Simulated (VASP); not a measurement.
Here is a VASP 6.6.1 calculation.

File INCAR:

```
  PREC = Accurate
  ENCUT = 450
  EDIFF = 1E-7
  ISMEAR = 0
  SIGMA = 0.02
  LREAL = False
  LASPH = True
  NELM = 120
  ALGO = Normal
  ISIF = 2
  LWAVE = False
  LCHARG = False
  GGA = PE
  IBRION = 2
  NSW = 60
  EDIFFG = -0.002
  GGA_COMPAT = False
  NELMIN = 4
```

The input KPOINTS:

```
Automatic mesh
0
Gamma
  8 8 8
```

POSCAR

```
GaP
1.0
    0.0144638470      2.7663202066      2.7425057283
    2.7663202066      0.0144638470      2.7425057283
    2.7807840536      2.7807840536      0.0000000000
Ga P
1 1
Direct
    0.0006801046      0.0006801046     -0.0006801046
    0.2493198954      0.2493198954      0.2506801046
```

Potentials or basis: VASP PAW PBE potentials, release 64 (Ga_d, P).

Launch:

```sh
$ cat potpaw_PBE.64/Ga_d/POTCAR potpaw_PBE.64/P/POTCAR > POTCAR
$ mpirun -np 1 vasp_std > vasp.out
```

(1) What does it give for the band gap on the k mesh?

Answers

(1) 1.48 eV (least direct gap 1.49 eV).

Caveat: the cell differs from its parent crystal (strained cell).

Cost: the PBE relaxation behind this (2 atoms in its input) took 55 s of wall time on one MPI rank of virtual AMD Turin. The host was shared with other jobs, which can slow a run.
